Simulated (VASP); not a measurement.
# In2Ga3As3 (P-62m) in VASP: single point with PBE

Aim: the single point of In2Ga3As3 with PBE.

Everything below comes from runs of VASP 6.6.1. Logs are shortened: lines on timing, memory, paths and dates and some standing lists are left out, and cuts for length are marked.

## (1) The cell of the first run

The structure is hexagonal, space group P-62m (No. 189). The conventional cell has a = 5.602 Å, b = 5.602 Å, c = 7.295 Å, α = 90.00°, β = 90.00°, γ = 120.00°. Within 4.3 Å of In (site symmetry -6) lie 3 In at 3.23 Å and 6 Ga at 3.46 Å and 6 As at 3.99 Å. Ga (site symmetry 3m) has 2 Ga at 2.41 to 2.47 Å within 3.2 Å. Ga (site symmetry -62m) has 2 Ga at 2.41 Å and 6 As at 2.66 to 2.94 Å within 3.2 Å. Within 3.6 Å of As (site symmetry m2m) lie 4 Ga at 2.66 to 3.59 Å and 4 As at 2.81 Å.

The cell was generated, and may not be a known phase.

## (2) Single point, PBE

The input, INCAR:

```
  PREC = Accurate
  ENCUT = 500
  EDIFF = 1E-6
  ISMEAR = 0
  SIGMA = 0.2
  LREAL = F
  LASPH = T
  NELM = 120
  ALGO = Normal
  ISIF = 2
  LWAVE = F
  LCHARG = F
  GGA = PE
  NBANDS = 50
  GGA_COMPAT = F
```

The input, KPOINTS:

```
Automatic mesh
0
Gamma
  4 4 2
```

The input, POSCAR:

```
In2Ga3As3
1.0
    5.6019886380      0.0000000031      0.0000000000
   -2.8009943217      4.8514644707      0.0000000000
    0.0000000000      0.0000000000      7.2952291670
In Ga As
2 3 3
Direct
    0.3333333333      0.6666666667      0.0000000000
    0.6666666667      0.3333333333      0.0000000000
    0.0000000000      0.0000000000      0.1695525901
    0.0000000000      0.0000000000      0.8304474099
    0.0000000000      0.0000000000      0.5000000000
    0.5243486866      0.0000000000      0.5000000000
    0.0000000000      0.5243486866      0.5000000000
    0.4756513134      0.4756513134      0.5000000000
```

Potentials or basis: VASP PAW PBE potentials, release 64 (In_d, Ga_d, As).

Command:

```
$ cat potpaw_PBE.64/In_d/POTCAR potpaw_PBE.64/Ga_d/POTCAR potpaw_PBE.64/As/POTCAR > POTCAR
$ mpirun -np 1 vasp_std > vasp.out
```

OUTCAR:

```text
PREC = Accurate
   ENCUT = 500
   EDIFF = 1E-6
   ISMEAR = 0
   LREAL = F
   LASPH = T
   NELM = 120
   ISIF = 2
   GGA = PE

 ion  position               nearest neighbor table
   1  0.333  0.667  0.000-   2 3.23   2 3.23   2 3.23   4 3.46   3 3.46   4 3.46   3 3.46   4 3.46
                             3 3.46
   2  0.667  0.333  0.000-   1 3.23   1 3.23   1 3.23   4 3.46   3 3.46   3 3.46   4 3.46   3 3.46
                             4 3.46
   3  0.000  0.000  0.170-   5 2.41   4 2.47   1 3.46   2 3.46   2 3.46   1 3.46   2 3.46   1 3.46

   4  0.000  0.000  0.830-   5 2.41   3 2.47   1 3.46   2 3.46   2 3.46   1 3.46   2 3.46   1 3.46

   5  0.000  0.000  0.500-   3 2.41   4 2.41   6 2.66   8 2.66   7 2.66
   6  0.524  0.000  0.500-   5 2.66   7 2.81   7 2.81   8 2.81   8 2.81
   7  0.000  0.524  0.500-   5 2.66   8 2.81   8 2.81   6 2.81   6 2.81
   8  0.476  0.476  0.500-   5 2.66   7 2.81   7 2.81   6 2.81   6 2.81

  LATTYP: Found a hexagonal cell.
 ALAT       =     5.6019886380
 C/A-ratio  =     1.3022570445

  Lattice vectors:

 A1 = (   5.6019886380,   0.0000000031,   0.0000000000)
 A2 = (  -2.8009943217,   4.8514644707,   0.0000000000)
 A3 = (   0.0000000000,   0.0000000000,   7.2952291670)

Analysis of symmetry for initial positions (statically):
=====================================================================
 Subroutine PRICEL returns:
 Original cell was already a primitive cell.

 Routine SETGRP: Setting up the symmetry group for a
 hexagonal supercell.

 Subroutine GETGRP returns: Found 12 space group operations
 (whereof 12 operations were pure point group operations)
 out of a pool of 24 trial point group operations.

The static configuration has the point symmetry D_3h.

Analysis of symmetry for dynamics (positions and initial velocities):
=====================================================================
 Subroutine PRICEL returns:
 Original cell was already a primitive cell.

 Routine SETGRP: Setting up the symmetry group for a
 hexagonal supercell.

 Subroutine GETGRP returns: Found 12 space group operations
 (whereof 12 operations were pure point group operations)
 out of a pool of 24 trial point group operations.

The dynamic configuration has the point symmetry D_3h.

 Subroutine INISYM returns: Found 12 space group operations
 (whereof 12 operations are pure point group operations),
 and found     1 'primitive' translations

----------------------------------------------------------------------------------------
[... 94 lines left out ...]
   ISIF   =      2    stress and relaxation
   ISYM   =      2    0-nonsym 1-usesym 2-fastsym
   POTIM  = 0.5000    time-step for ionic-motion
   TEBEG  =    0.0;   TEEND  =   0.0 temperature during run
   PSTRESS=    0.0 pullay stress
   NELECT =      80.0000    total number of electrons
   NUPDOWN=      -1.0000    fix difference up-down
   EMIN   =  10.00;   EMAX   =-10.00  energy-range for DOS
   EFERMI =   0.00;   METHOD = LEGACY
   ISMEAR =     0;   SIGMA  =   0.20  broadening in eV -4-tet -1-fermi 0-gaus
   EFERMI_NEDOS =   21; number of points for ismear=-14 and -15
   IALGO  =     38    algorithm
   IMIX   =      4    mixing-type and parameters
     AMIX     =   0.40;   BMIX     =  1.00
     AMIX_MAG =   1.60;   BMIX_MAG =  1.00
  volume/ion in A,a.u.               =      24.78       167.25
  Fermi-wavevector in a.u.,A,eV,Ry     =   1.209725  2.286050 19.911251  1.463436
  Thomas-Fermi vector in A             =   2.345294
   LORBIT       =      0    0 simple, 1 ext, 2 COOP (PROOUT), +10 PAW based schemes
   GGA     = PE    functional components
   LHFCALC =     F    Hartree Fock is set to
   AEXX    =    0.0000 exact exchange contribution
   IVDW    =     0    specifies the selected vdW correction
   LEPSILON=     F    determine dielectric tensor
   LRPA    =     F    only Hartree local field effects (RPA)
 non-spin polarized calculation
 Gauss-broadening in eV      SIGMA  =   0.20
  energy-cutoff  :      500.00
  volume of cell :      198.27
 maximum number of plane-waves:      5056
 NGX is ok and might be reduce to    42

 number of electron      79.9999959 magnetization

 Free energy of the ion-electron system (eV)
  ---------------------------------------------------
  ext. energy  EPLUGINS =         0.00000000
  ---------------------------------------------------
  free energy    TOTEN  =       -25.36927388 eV

  energy without entropy =      -25.27795385  energy(sigma->0) =      -25.32361387

 E-fermi :   4.7249     XC(G=0):  -9.7334

 val. band max:        4.7238032017   @ k =   0.5000   0.0000   0.5000
 cond. band min:       4.8347380125   @ k =   0.5000   0.0000   0.5000
 fundamental gap:      0.1109348108
 Fermi energy:         4.7248555848

 k-point     1 :       0.0000    0.0000    0.0000
  band No.  band energies     occupation
      1     -10.8619      2.00000
      2     -10.4819      2.00000
      3     -10.4819      2.00000
      4     -10.4258      2.00000
      5     -10.4258      2.00000
      6     -10.4182      2.00000
[... 413 lines left out ...]
     49       8.8092      0.00000
     50       9.0885      0.00000

------------------------ aborting loop because EDIFF is reached ----------------------------------------

  FORCE on cell =-STRESS in cart. coord.  units (eV):
  Direction    XX          YY          ZZ          XY          YZ          ZX
  --------------------------------------------------------------------------------------
  -------------------------------------------------------------------------------------
  Total        0.1638791      0.1638791      0.0705489     -0.0000000      0.0000000      0.0000000
  in kB        1.3242812      1.3242812      0.5700946     -0.0000000      0.0000000      0.0000000
  external PRESSURE =       1.0728857 kB  Pullay stress =       0.0000000 kB

 VOLUME and BASIS-vectors are now :
 -----------------------------------------------------------------------------
  energy-cutoff  :      500.00
  volume of cell :      198.27
      direct lattice vectors                 reciprocal lattice vectors
     5.601988638  0.000000003  0.000000000     0.178508038  0.103061664  0.000000000
    -2.800994322  4.851464471  0.000000000    -0.000000000  0.206123327  0.000000000
     0.000000000  0.000000000  7.295229167     0.000000000  0.000000000  0.137075886

 POSITION                                       TOTAL-FORCE (eV/Angst)
 -----------------------------------------------------------------------------------
     -0.00000      3.23431      0.00000        -0.000000     -0.000000      0.000000
      2.80099      1.61715      0.00000        -0.000000     -0.000000      0.000000
      0.00000      0.00000      1.23693        -0.000000     -0.000000      0.006129
      0.00000      0.00000      6.05830        -0.000000     -0.000000     -0.006129
      0.00000      0.00000      3.64761        -0.000000     -0.000000      0.000000
      2.93740      0.00000      3.64761        -0.009668     -0.000000      0.000000
     -1.46870      2.54386      3.64761         0.004834     -0.008372      0.000000
      1.33230      2.30761      3.64761         0.004834      0.008372      0.000000
 -----------------------------------------------------------------------------------
    total drift:                               -0.000001     -0.000002      0.000000

  FREE ENERGIE OF THE ION-ELECTRON SYSTEM (eV)
  ---------------------------------------------------
  free  energy   TOTEN  =       -25.3692738845 eV

  energy  without entropy=      -25.2779538550  energy(sigma->0) =      -25.32361387
```

stdout:

```text
POSCAR found type information on POSCAR InGaAs
 POSCAR found :  3 types and       8 ions
 scaLAPACK will be used
 LDA part: xc-table for (Slater+PW92), standard interpolation
 POSCAR, INCAR and KPOINTS ok, starting setup
 FFT: planning ... GRIDC
 FFT: planning ... GRID_SOFT
 FFT: planning ... GRID
 WAVECAR not read
 entering main loop
```

Run time: 4.1 min. Hardware: 1 thread of Intel Xeon 8481C, shared host; peak memory 0.33 GiB.

What came out:

- Free energy: -25.3693 eV
- Pressure: 0.1 GPa
- Largest force: 0.010 eV/Å
- Band gap on the k mesh: zero (bands 40 and 41 overlap by 1.07 eV)

Forces on the atoms (eV/Å):
```
In   0.000  0.000  0.000
In   0.000  0.000  0.000
Ga   0.000  0.000  0.006
Ga   0.000  0.000 -0.006
Ga   0.000  0.000  0.000
As  -0.010  0.000  0.000
As   0.005 -0.008  0.000
As   0.005  0.008  0.000
```

Stress tensor (GPa, compression positive):
```
0.13 0.00 0.00
0.00 0.13 0.00
0.00 0.00 0.06
```

Caveat: the k points lie up to 0.43 Å⁻¹ apart, too coarse for converged energies and pressures of a metal; spin-orbit coupling is left out, which moves the levels of the heavy elements.

The gap in the log of VASP goes by the Fermi energy; the results here count the filled bands.